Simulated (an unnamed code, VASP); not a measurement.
## LiF: VASP beside the unnamed code

```
Li F
1.0
     0.00000    2.01400    1.99386
     2.01400    0.00000    1.99386
     2.01400    2.01400    0.00000
Li F
1 1
Cartesian
  0.0000 0.0000 0.0000
  2.0140 2.0140 1.9939
```

Change from the starting cell: zz strain of -1 %, PAW files.

Alike in both runs: task electric field gradients; functional LDA; k mesh 10 × 10 × 10; occupations fermi-dirac, width 0.03 eV; no spin polarisation.

|  | VASP | unnamed code |
| --- | --- | --- |
| version | VASP 6.6.1 | unnamed code |
| potentials or method | VASP PAW LDA potentials, release 64 (Li_sv, F) | PAW with the unnamed code's default frozen-core files, scalar-relativistic |
| plane-wave cutoff (eV) | 650 | 420 |
| valence electrons in the cell | 10 | 10 |

|  | VASP | unnamed code | unnamed code less VASP |
| --- | --- | --- | --- |
| gap on the k mesh at the Fermi level (eV) | 8.91 | 8.93 | +0.011 |
| pressure (GPa) | -6.6 | -5.8 | +0.77 |
| traceless stress, the component that is largest in VASP (GPa) | 0.45 | 0.43 | -0.012 |
| size of Vzz on the site where it differs most (V/Å²) | 0.0 | 0.1 | +0.10 |

LDA's correlation is that of Perdew and Zunger in VASP and of Perdew and Wang (1992) in the unnamed code.

How long it took:

|  | VASP | unnamed code |
| --- | --- | --- |
| wall time | not given | 1.4 s |
| run on | 1 core | 1 thread |
| processor | Intel Xeon 8259CL | Arm Neoverse V2 |
| launch command | `mpirun -np 1 vasp_std > vasp.out` | `dft run input.yaml --threads 1 --pin off --max-ram 3072MiB --backend cpu --events-out ev --progress --plain --runs-dir out` |

Each run was timed once on a host shared with other jobs, which can slow it. A run may also have computed things that aren't shown. The unnamed code was a development build. These times show the scale of the cost.
